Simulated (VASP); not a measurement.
# Be8Se7 (a cell with a defect) in VASP: notebook

The runs below take Be8Se7 (a cell with a defect) through single point, with PBE.

All numbers are computed with VASP 6.6.1; they aren't measurements. Logs are shortened: lines on timing, memory, paths and dates and some standing lists are left out, and cuts for length are marked.

### 1 The cell of the first run

The cell holds a defect, 15 atoms: a = 4.985 Å, b = 9.494 Å, c = 6.216 Å, α = 88.60°, β = 115.34°, γ = 78.63°.

### 2 Single point, PBE

Contents of INCAR:

```
SYSTEM = Be8Se7
PREC = Accurate
ENCUT = 520
EDIFF = 1E-6
ISMEAR = -1
SIGMA = 0.01
LREAL = .False.
LASPH = .True.
NELM = 120
ALGO = Normal
ISIF = 2
LWAVE = .False.
LCHARG = .False.
GGA = PE
NBANDS = 42
GGA_COMPAT = .False.
```

Contents of KPOINTS:

```
Automatic mesh
0
Gamma
  3 2 3
  0 0 0
```

Contents of POSCAR:

```
Be8Se7
1.0
   -4.9815860000     -0.1389610000     -0.1104020000
   -2.1862300000      5.0887250000      7.7107930000
    2.5745530000      5.1008600000     -2.4489120000
Be Se
8 7
Direct
    0.1216554948      1.0093432565      0.0890546116
    0.5208623742      0.4953297610      0.5080705251
    0.7998792142      0.7517315907      0.2586084850
    0.5638738109      0.0878807036      0.3390310135
    0.2594032451      0.2497543992      0.7609084506
    0.8783395806      0.3936921453      0.1351115075
    0.1347159765      0.6152912171      0.8644076622
    0.4053600003      0.8824401302      0.6547796018
    0.6765431168      0.1894503976      0.0786508811
    0.2153039097      0.6939760994      0.5633689848
    0.3092518207      0.3184314674      0.4401020168
    0.9324021972      0.4357110319      0.8291382082
    0.5631022355      0.5709040957      0.1888331194
    0.8706695241      0.8145246365      0.9477964945
    0.0875460445      0.0641952987      0.6989472882
```

Potentials or basis: VASP PAW PBE potentials, release 64 (Be, Se).

Command:

```console
> cat potpaw_PBE.64/Be/POTCAR potpaw_PBE.64/Se/POTCAR > POTCAR
> mpirun -np 1 vasp_std > vasp.out
```

OUTCAR:

```text
SYSTEM = Be8Se7
   PREC = Accurate
   ENCUT = 520
   EDIFF = 1E-6
   ISMEAR = -1
   LREAL = .False.
   LASPH = .True.
   NELM = 120
   ISIF = 2
   GGA = PE

 ion  position               nearest neighbor table
   1  0.122  0.009  0.089-   4 2.37  15 2.39  14 2.41   9 2.50
   2  0.521  0.495  0.508-  11 2.11  12 2.12  13 2.20  10 2.31
   3  0.800  0.752  0.259-  10 2.08  14 2.20  13 2.22
   4  0.564  0.088  0.339-   9 2.19   1 2.37  11 2.54  15 2.57
   5  0.259  0.250  0.761-  15 2.08   9 2.12  11 2.21  12 2.33
   6  0.878  0.394  0.135-  12 2.07  11 2.14  13 2.20   9 2.32
   7  0.135  0.615  0.864-  12 2.12  13 2.17  10 2.22  14 2.29
   8  0.405  0.882  0.655-  10 2.16  14 2.20  15 2.21
   9  0.677  0.189  0.079-   5 2.12   4 2.19   6 2.32   1 2.50
  10  0.215  0.694  0.563-   3 2.08   8 2.16   7 2.22   2 2.31
  11  0.309  0.318  0.440-   2 2.11   6 2.14   5 2.21   4 2.54
  12  0.932  0.436  0.829-   6 2.07   7 2.12   2 2.12   5 2.33
  13  0.563  0.571  0.189-   7 2.17   2 2.20   6 2.20   3 2.22
  14  0.871  0.815  0.948-   3 2.20   8 2.20   7 2.29   1 2.41
  15  0.088  0.064  0.699-   5 2.08   8 2.21   1 2.39   4 2.57

  LATTYP: Found a triclinic cell.
 ALAT       =     6.0798304006
 B/A-ratio  =     1.0224711577
 C/A-ratio  =     1.5615135475
 COS(alpha) =     0.0244886484
 COS(beta)  =     0.1867232869
 COS(gamma) =     0.6715299266

  Lattice vectors:

 A1 = (   2.4070330000,  -4.9618990000,   2.5593140000)
 A2 = (  -2.5745530000,  -5.1008600000,   2.4489120000)
 A3 = (   2.1862300000,  -5.0887250000,  -7.7107930000)

Analysis of symmetry for initial positions (statically):
=====================================================================
 Subroutine PRICEL returns:
 Original cell was already a primitive cell.

 Routine SETGRP: Setting up the symmetry group for a
 triclinic supercell.

 Subroutine GETGRP returns: Found  1 space group operations
 (whereof  1 operations were pure point group operations)
 out of a pool of  2 trial point group operations.

The static configuration has the point symmetry C_1 .

Analysis of symmetry for dynamics (positions and initial velocities):
=====================================================================
 Subroutine PRICEL returns:
 Original cell was already a primitive cell.

 Routine SETGRP: Setting up the symmetry group for a
 triclinic supercell.

 Subroutine GETGRP returns: Found  1 space group operations
 (whereof  1 operations were pure point group operations)
 out of a pool of  2 trial point group operations.

The dynamic configuration has the point symmetry C_1 .

 Subroutine INISYM returns: Found  1 space group operations
 (whereof  1 operations are pure point group operations),
 and found     1 'primitive' translations

----------------------------------------------------------------------------------------

                                     Primitive cell

  volume of cell :     258.6768

  direct lattice vectors                    reciprocal lattice vectors
    -4.981586000 -0.138961000 -0.110402000    -0.200224848  0.056046628 -0.093757341
    -2.186230000  5.088725000  7.710793000    -0.003492577  0.048259849  0.096849095
     2.574553000  5.100860000 -2.448912000    -0.001970390  0.149427194 -0.099172889

  length of vectors
     4.984746517  9.493737537  6.216451228     0.228082558  0.108263375  0.179353368

  position of ions in fractional coordinates (direct lattice)
     0.121655495  0.009343257  0.089054612
     0.520862374  0.495329761  0.508070525
     0.799879214  0.751731591  0.258608485
     0.563873811  0.087880704  0.339031013
     0.259403245  0.249754399  0.760908451
     0.878339581  0.393692145  0.135111507
     0.134715976  0.615291217  0.864407662
     0.405360000  0.882440130  0.654779602
[... 27 lines left out ...]

 KPOINTS: Automatic mesh

Automatic generation of k-mesh.
 Grid dimensions read from file:
 generate k-points for:    3    2    3

 Generating k-lattice:

  Cartesian coordinates                     Fractional coordinates (reciprocal lattice)
    -0.066741616  0.018682209 -0.031252447     0.333333333  0.000000000 -0.000000000
    -0.001746288  0.024129925  0.048424547     0.000000000  0.500000000  0.000000000
    -0.000656797  0.049809065 -0.033057630    -0.000000000  0.000000000  0.333333333

  Length of vectors
     0.076027519  0.054131687  0.059784456

  Shift w.r.t. Gamma in fractional coordinates (k-lattice)
     0.000000000  0.000000000  0.000000000

 Subroutine IBZKPT returns following result:
 ===========================================

 Found     10 irreducible k-points:

 Following reciprocal coordinates:
            Coordinates               Weight
  0.000000  0.000000  0.000000      1.000000
  0.333333  0.000000  0.000000      2.000000
  0.000000  0.500000  0.000000      1.000000
  0.333333  0.500000  0.000000      2.000000
  0.000000 -0.000000  0.333333      2.000000
  0.333333 -0.000000  0.333333      2.000000
 -0.333333  0.000000  0.333333      2.000000
 -0.000000  0.500000  0.333333      2.000000
  0.333333  0.500000  0.333333      2.000000
 -0.333333  0.500000  0.333333      2.000000
   k-points           NKPTS =     10   k-points in BZ     NKDIM =     10   number of bands    NBANDS=     42
   number of dos      NEDOS =    301   number of ions     NIONS =     15
   total plane-waves  NPLWV = 138240
   dimension x,y,z NGX =    40 NGY =   72 NGZ =   48
   dimension x,y,z NGXF=    80 NGYF=  144 NGZF=   96
   ions per type =               8   7
   NGX,Y,Z   is equivalent  to a cutoff of  13.34, 12.61, 12.84 a.u.
   NGXF,Y,Z  is equivalent  to a cutoff of  26.68, 25.22, 25.67 a.u.
 SYSTEM =  Be8Se7
   PREC   = accura    normal or accurate (medium, high low for compatibility)
   ISTART =      0    job   : 0-new  1-cont  2-samecut
   ICHARG =      2    charge: 1-file 2-atom 10-const
   ISPIN  =      1    spin polarized calculation?
   LNONCOLLINEAR =      F non collinear calculations
   LSORBIT =      F    spin-orbit coupling
   LASPH  =      T    aspherical Exc in radial PAW
   ENCUT  =  520.0 eV  38.22 Ry    6.18 a.u.   9.27 17.65 11.56*2*pi/ulx,y,z
   NELM   =    120;   NELMIN=  2; NELMDL= -5     # of ELM steps
   EDIFF  = 0.1E-05   stopping-criterion for ELM
   LREAL  =      F    real-space projection
   EDIFFG = 0.1E-04   stopping-criterion for IOM
   NSW    =      0    number of steps for IOM
   IBRION =     -1    ionic relax: 0-MD 1-quasi-New 2-CG
   NFREE  =      0    steps in history (QN), initial steepest desc. (CG)
   ISIF   =      2    stress and relaxation
   ISYM   =      2    0-nonsym 1-usesym 2-fastsym
   POTIM  = 0.5000    time-step for ionic-motion
   TEBEG  =    0.0;   TEEND  =   0.0 temperature during run
   PSTRESS=    0.0 pullay stress
   NELECT =      58.0000    total number of electrons
   NUPDOWN=      -1.0000    fix difference up-down
   EMIN   =  10.00;   EMAX   =-10.00  energy-range for DOS
   EFERMI =   0.00;   METHOD = LEGACY
   ISMEAR =    -1;   SIGMA  =   0.01  broadening in eV -4-tet -1-fermi 0-gaus
   EFERMI_NEDOS =   21; number of points for ismear=-14 and -15
   IALGO  =     38    algorithm
   IMIX   =      4    mixing-type and parameters
     AMIX     =   0.40;   BMIX     =  1.00
     AMIX_MAG =   1.60;   BMIX_MAG =  1.00
  volume/ion in A,a.u.               =      17.25       116.38
  Fermi-wavevector in a.u.,A,eV,Ry     =   0.994562  1.879449 13.458241  0.989153
  Thomas-Fermi vector in A             =   2.126521
   LORBIT       =      0    0 simple, 1 ext, 2 COOP (PROOUT), +10 PAW based schemes
   GGA     = PE    functional components
   LHFCALC =     F    Hartree Fock is set to
   AEXX    =    0.0000 exact exchange contribution
   IVDW    =     0    specifies the selected vdW correction
   LEPSILON=     F    determine dielectric tensor
   LRPA    =     F    only Hartree local field effects (RPA)
 non-spin polarized calculation
  energy-cutoff  :      520.00
  volume of cell :      258.68
 maximum number of plane-waves:      6986
 NGX is ok and might be reduce to    40
   NGX = 19   NGY = 35   NGZ = 23

 number of electron      58.0000001 magnetization

 Free energy of the ion-electron system (eV)
  ---------------------------------------------------
  ext. energy  EPLUGINS =         0.00000000
  ---------------------------------------------------
  free energy    TOTEN  =       -61.67854629 eV

  energy without entropy =      -61.67854629  energy(sigma->0) =      -61.67854629

 E-fermi :   3.6221     XC(G=0):  -9.3042

 val. band max:        3.3748539123   @ k =  -0.0000   0.5000   0.3333
 cond. band min:       5.2982834095   @ k =  -0.0000   0.5000   0.3333
 fundamental gap:      1.9234294972
 Fermi energy:         3.6221405626

 k-point     1 :       0.0000    0.0000    0.0000
  band No.  band energies     occupation
      1     -10.8610      2.00000
      2      -9.9837      2.00000
      3      -9.6125      2.00000
      4      -9.2337      2.00000
      5      -9.1150      2.00000
      6      -8.7200      2.00000
[... 429 lines left out ...]
     40       8.9911      0.00000
     41       9.0804      0.00000
 [bands above 41 left out]

------------------------ aborting loop because EDIFF is reached ----------------------------------------

  FORCE on cell =-STRESS in cart. coord.  units (eV):
  Direction    XX          YY          ZZ          XY          YZ          ZX
  --------------------------------------------------------------------------------------
  -------------------------------------------------------------------------------------
  Total        5.1988394      2.8946408      2.4335238     -3.5978403     -3.1057469     -3.2928424
  in kB       32.2002739     17.9286606     15.0726205    -22.2840976    -19.2361974    -20.3950191
  external PRESSURE =      21.7338517 kB  Pullay stress =       0.0000000 kB

 VOLUME and BASIS-vectors are now :
 -----------------------------------------------------------------------------
  energy-cutoff  :      520.00
  volume of cell :      258.68
      direct lattice vectors                 reciprocal lattice vectors
    -4.981586000 -0.138961000 -0.110402000    -0.200224848  0.056046628 -0.093757341
    -2.186230000  5.088725000  7.710793000    -0.003492577  0.048259849  0.096849095
     2.574553000  5.100860000 -2.448912000    -0.001970390  0.149427194 -0.099172889

 POSITION                                       TOTAL-FORCE (eV/Angst)
 -----------------------------------------------------------------------------------
     -0.39719      0.48489     -0.15947         0.322515     -0.657982      0.178066
     -2.36957      5.03981      2.51766         0.159089     -0.086088      0.608489
     -4.96232      5.03333      5.07483         0.508727     -0.955840      0.368873
     -2.12826      2.09819     -0.21488         0.004276      0.854797     -0.078286
      0.12074      5.11617      0.03377        -0.154986     -0.011847      0.823928
     -4.88837      2.57052      2.60783         1.048563      0.246683     -0.965796
      0.20920      7.52155      2.61265        -0.125931      0.761195      0.553687
     -2.26279      7.77411      5.15606        -0.232836      0.314224      0.514100
     -3.58195      1.27123      1.19351        -1.298604      0.182151     -0.389040
     -1.13932      6.37520      3.94769        -0.150470      0.297093     -0.481578
     -1.10366      3.82234      1.34345        -0.008749     -0.255165     -0.872826
     -3.46275      6.31696      1.22625        -1.079666     -0.947161      0.111793
     -3.56711      3.79014      3.87752        -0.466094      0.508596      0.058086
     -3.67790      8.85848      3.86344         0.188222      0.578656      0.340038
      1.22301      3.87974     -1.22633         1.285943     -0.829313     -0.769534
 -----------------------------------------------------------------------------------
    total drift:                                0.000429     -0.000222     -0.000892

  FREE ENERGIE OF THE ION-ELECTRON SYSTEM (eV)
  ---------------------------------------------------
  free  energy   TOTEN  =       -61.6785462922 eV

  energy  without entropy=      -61.6785462922  energy(sigma->0) =      -61.67854629
```

It took 2.9 min on 1 thread of Intel Xeon 8481C, shared host; peak memory 0.39 GiB.

What came out:

| Quantity | Value |
| --- | --- |
| Free energy | -61.6785 eV |
| Pressure | 2.2 GPa |
| Largest force | 1.713 eV/Å |
| Band gap on the k mesh | 1.92 eV |

Forces on the atoms (eV/Å):
```
Be   0.323 -0.658  0.178
Be   0.159 -0.086  0.608
Be   0.509 -0.956  0.369
Be   0.004  0.855 -0.078
Be  -0.155 -0.012  0.824
Be   1.049  0.247 -0.966
Be  -0.126  0.761  0.554
Be  -0.233  0.314  0.514
Se  -1.299  0.182 -0.389
Se  -0.150  0.297 -0.482
Se  -0.009 -0.255 -0.873
Se  -1.080 -0.947  0.112
Se  -0.466  0.509  0.058
Se   0.188  0.579  0.340
Se   1.286 -0.829 -0.770
```

Levels at points of the mesh, in eV from the valence-band top:
| k point | band 27 | band 28 | band 29 | band 30 | band 31 | band 32 |
| --- | --- | --- | --- | --- | --- | --- |
| (0.00, 0.00, 0.00) | -0.83 | -0.61 | -0.56 | 2.33 | 2.65 | 3.25 |
| (0.00, 0.50, 0.00) | -0.91 | -0.47 | -0.08 | 1.93 | 2.87 | 3.44 |

Caveat: the k points lie up to 0.46 Å⁻¹ apart.

(Continued in part 2 of 2.)
